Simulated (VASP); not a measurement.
# Rb4I3Cl (Pm-3m) in VASP: single point with r2SCAN

Aim: the single point of Rb4I3Cl with r2SCAN.

Everything below comes from runs of VASP 6.6.1. Logs are shortened: lines on timing, memory, paths and dates and some standing lists are left out, and cuts for length are marked.

**1. The cell of the first run**

It takes space group Pm-3m (No. 221, cubic). Conventional cell: a = 7.323 Å, b = 7.323 Å, c = 7.323 Å, α = 90.00°, β = 90.00°, γ = 90.00°. Rb (site symmetry m-3m) has 6 I at 3.66 Å within 4.8 Å. Within 4.8 Å of Rb (site symmetry 4/mmm) lie 4 I at 3.66 Å and 2 Cl at 3.66 Å. I (site symmetry 4/mmm) has 6 Rb at 3.66 Å within 4.8 Å. Cl (site symmetry m-3m) has 6 Rb at 3.66 Å within 4.8 Å.

**2. Single point, r2SCAN**

Contents of POSCAR:

```
Rb4I3Cl
1.0
    7.3226940000      0.0000000000      0.0000000000
    0.0000000000      7.3226940000      0.0000000000
    0.0000000000      0.0000000000      7.3226940000
Rb I Cl
4 3 1
Direct
    0.0000000000      0.0000000000      0.0000000000
    0.5000000000      0.5000000000      0.0000000000
    0.5000000000      0.0000000000      0.5000000000
    0.0000000000      0.5000000000      0.5000000000
    0.0000000000      0.5000000000      0.0000000000
    0.0000000000      0.0000000000      0.5000000000
    0.5000000000      0.0000000000      0.0000000000
    0.5000000000      0.5000000000      0.5000000000
```

Contents of INCAR.step1:

```
ALGO = Normal
EDIFF = 1E-4
ENCUT = 520
GGA = PE
ISMEAR = -1
LASPH = T
LCHARG = F
LREAL = F
LWAVE = T
NBANDS = 42
NELM = 80
PREC = Accurate
SIGMA = 0.1
```

Contents of INCAR.step2:

```
ALGO = Normal
EDIFF = 1E-6
ENCUT = 520
ISIF = 2
ISMEAR = -1
ISTART = 1
LASPH = T
LCHARG = F
LMIXTAU = T
LREAL = F
LWAVE = F
METAGGA = R2SCAN
NBANDS = 42
NELM = 80
PREC = Accurate
SIGMA = 0.1
```

Contents of KPOINTS:

```
k-points
0
Gamma
  4 4 4
```

Potentials or basis: VASP PAW PBE potentials, release 64 (Rb_sv, I, Cl).

Run with:

```console
$ cat potpaw_PBE.64/Rb_sv/POTCAR potpaw_PBE.64/I/POTCAR potpaw_PBE.64/Cl/POTCAR > POTCAR
$ cp INCAR.step1 INCAR
$ mpirun -np 1 vasp_std > vasp.out
$ cp INCAR.step2 INCAR
$ mpirun -np 1 vasp_std > vasp.out
```

OUTCAR:

```text
EDIFF = 1E-6
   ENCUT = 520
   ISIF = 2
   ISMEAR = -1
   ISTART = 1
   LASPH = T
   LREAL = F
   METAGGA = R2SCAN
   NELM = 80
   PREC = Accurate

 ion  position               nearest neighbor table
   1  0.000  0.000  0.000-   5 3.66   6 3.66   7 3.66   6 3.66   5 3.66   7 3.66   3 5.18   4 5.18
                             2 5.18   2 5.18   4 5.18   3 5.18   4 5.18   2 5.18   3 5.18   4 5.18
   2  0.500  0.500  0.000-   5 3.66   7 3.66   8 3.66   8 3.66   7 3.66   5 3.66   3 5.18   4 5.18
                             1 5.18   1 5.18   3 5.18   3 5.18   3 5.18   1 5.18   4 5.18   4 5.18
   3  0.500  0.000  0.500-   6 3.66   7 3.66   8 3.66   7 3.66   8 3.66   6 3.66   1 5.18   2 5.18
                             1 5.18   2 5.18   4 5.18   2 5.18   2 5.18   1 5.18   4 5.18   4 5.18
   4  0.000  0.500  0.500-   5 3.66   6 3.66   8 3.66   5 3.66   6 3.66   8 3.66   1 5.18   2 5.18
                             1 5.18   1 5.18   3 5.18   2 5.18   1 5.18   2 5.18   3 5.18   3 5.18
   5  0.000  0.500  0.000-   1 3.66   2 3.66   4 3.66   4 3.66   1 3.66   2 3.66
   6  0.000  0.000  0.500-   1 3.66   3 3.66   4 3.66   1 3.66   4 3.66   3 3.66
   7  0.500  0.000  0.000-   1 3.66   2 3.66   3 3.66   3 3.66   2 3.66   1 3.66
   8  0.500  0.500  0.500-   2 3.66   3 3.66   4 3.66   2 3.66   3 3.66   4 3.66

  LATTYP: Found a simple cubic cell.
 ALAT       =     7.3226940000

  Lattice vectors:

 A1 = (   7.3226940000,   0.0000000000,   0.0000000000)
 A2 = (   0.0000000000,   7.3226940000,   0.0000000000)
 A3 = (   0.0000000000,   0.0000000000,   7.3226940000)

Analysis of symmetry for initial positions (statically):
=====================================================================
 Subroutine PRICEL returns:
 Original cell was already a primitive cell.

 Routine SETGRP: Setting up the symmetry group for a
 simple cubic supercell.

 Subroutine GETGRP returns: Found 48 space group operations
 (whereof 48 operations were pure point group operations)
 out of a pool of 48 trial point group operations.

The static configuration has the point symmetry O_h .

Analysis of symmetry for dynamics (positions and initial velocities):
=====================================================================
 Subroutine PRICEL returns:
 Original cell was already a primitive cell.

 Routine SETGRP: Setting up the symmetry group for a
 simple cubic supercell.

 Subroutine GETGRP returns: Found 48 space group operations
 (whereof 48 operations were pure point group operations)
 out of a pool of 48 trial point group operations.

The dynamic configuration has the point symmetry O_h .

 Subroutine INISYM returns: Found 48 space group operations
[... 100 lines left out ...]
   ISIF   =      2    stress and relaxation
   ISYM   =      2    0-nonsym 1-usesym 2-fastsym
   POTIM  = 0.5000    time-step for ionic-motion
   TEBEG  =    0.0;   TEEND  =   0.0 temperature during run
   PSTRESS=    0.0 pullay stress
   NELECT =      64.0000    total number of electrons
   NUPDOWN=      -1.0000    fix difference up-down
   EMIN   =  10.00;   EMAX   =-10.00  energy-range for DOS
   EFERMI =   0.00;   METHOD = LEGACY
   ISMEAR =    -1;   SIGMA  =   0.10  broadening in eV -4-tet -1-fermi 0-gaus
   EFERMI_NEDOS =   21; number of points for ismear=-14 and -15
   IALGO  =     38    algorithm
   IMIX   =      4    mixing-type and parameters
     AMIX     =   0.40;   BMIX     =  1.00
     AMIX_MAG =   1.60;   BMIX_MAG =  1.00
  volume/ion in A,a.u.               =      49.08       331.22
  Fermi-wavevector in a.u.,A,eV,Ry     =   0.894260  1.689907 10.880598  0.799701
  Thomas-Fermi vector in A             =   2.016443
   LORBIT       =      0    0 simple, 1 ext, 2 COOP (PROOUT), +10 PAW based schemes
   METAGGA = R2SCAN    functional components
   LHFCALC =     F    Hartree Fock is set to
   AEXX    =    0.0000 exact exchange contribution
   IVDW    =     0    specifies the selected vdW correction
   LEPSILON=     F    determine dielectric tensor
   LRPA    =     F    only Hartree local field effects (RPA)
 non-spin polarized calculation
  energy-cutoff  :      520.00
  volume of cell :      392.66
 maximum number of plane-waves:     10635
   NGX = 27   NGY = 27   NGZ = 27

 number of electron      64.0000005 magnetization

 Free energy of the ion-electron system (eV)
  ---------------------------------------------------
  ext. energy  EPLUGINS =         0.00000000
  ---------------------------------------------------
  free energy    TOTEN  =      -149.88491874 eV

  energy without entropy =     -149.88491874  energy(sigma->0) =     -149.88491874

 E-fermi :   0.9675     XC(G=0):  -7.1503

 val. band max:       -1.4744538587   @ k =   0.0000   0.0000   0.0000
 cond. band min:       3.0534284498   @ k =   0.0000   0.0000   0.0000
 fundamental gap:      4.5278823085
 Fermi energy:         0.9675051176

 k-point     1 :       0.0000    0.0000    0.0000
  band No.  band energies     occupation
      1     -27.2855      2.00000
      2     -27.2815      2.00000
      3     -27.2815      2.00000
      4     -27.2794      2.00000
      5     -14.0872      2.00000
      6     -12.0687      2.00000
[... 439 lines left out ...]
     41       7.5229      0.00000
     42       7.5231      0.00000

------------------------ aborting loop because EDIFF is reached ----------------------------------------

  FORCE on cell =-STRESS in cart. coord.  units (eV):
  Direction    XX          YY          ZZ          XY          YZ          ZX
  --------------------------------------------------------------------------------------
  -------------------------------------------------------------------------------------
  Total       -0.7330882     -0.7330882     -0.7330882      0.0000000      0.0000000     -0.0000000
  in kB       -2.9912599     -2.9912599     -2.9912599      0.0000000      0.0000000     -0.0000000
  external PRESSURE =      -2.9912599 kB  Pullay stress =       0.0000000 kB

 VOLUME and BASIS-vectors are now :
 -----------------------------------------------------------------------------
  energy-cutoff  :      520.00
  volume of cell :      392.66
      direct lattice vectors                 reciprocal lattice vectors
     7.322694000  0.000000000  0.000000000     0.136561763  0.000000000  0.000000000
     0.000000000  7.322694000  0.000000000     0.000000000  0.136561763  0.000000000
     0.000000000  0.000000000  7.322694000     0.000000000  0.000000000  0.136561763

 POSITION                                       TOTAL-FORCE (eV/Angst)
 -----------------------------------------------------------------------------------
      0.00000      0.00000      0.00000         0.000000      0.000000      0.000000
      3.66135      3.66135      0.00000         0.000000      0.000000      0.000000
      3.66135      0.00000      3.66135         0.000000      0.000000      0.000000
      0.00000      3.66135      3.66135         0.000000      0.000000      0.000000
      0.00000      3.66135      0.00000         0.000000      0.000000      0.000000
      0.00000      0.00000      3.66135         0.000000      0.000000      0.000000
      3.66135      0.00000      0.00000         0.000000      0.000000      0.000000
      3.66135      3.66135      3.66135         0.000000      0.000000      0.000000
 -----------------------------------------------------------------------------------
    total drift:                                0.000000     -0.000000      0.000000

  FREE ENERGIE OF THE ION-ELECTRON SYSTEM (eV)
  ---------------------------------------------------
  free  energy   TOTEN  =      -149.8849187371 eV

  energy  without entropy=     -149.8849187369  energy(sigma->0) =     -149.88491874
```

Run time: 10 min. Hardware: 1 thread of Intel Xeon Platinum 8488C (Sapphire Rapids), shared host; peak memory 0.51 GiB.

What came out:

- Free energy: -149.8849 eV
- Pressure: -0.3 GPa
- Band gap on the k mesh: 4.53 eV

Levels at points of the mesh, in eV from the valence-band top:
```tsv
k point	band 28	band 29	band 30	band 31	band 32	band 33	band 34	band 35	band 36	band 37
(0.00, 0.00, 0.00)	-0.18	-0.18	0.00	0.00	0.00	4.53	5.49	5.49	5.49	6.58
(0.50, 0.00, 0.00)	-0.44	-0.20	-0.20	-0.08	-0.08	5.72	5.77	5.89	6.32	6.66
(0.50, 0.50, 0.00)	-0.29	-0.28	-0.28	-0.28	-0.27	6.50	6.50	6.54	6.59	6.87
(0.50, 0.50, 0.50)	-0.29	-0.29	-0.28	-0.28	-0.28	6.15	6.45	6.45	6.45	7.55
```

Caveat: the PAW data sets were made with another functional, which shifts forces and pressure a little; spin-orbit coupling is left out, which moves the levels of the heavy elements.
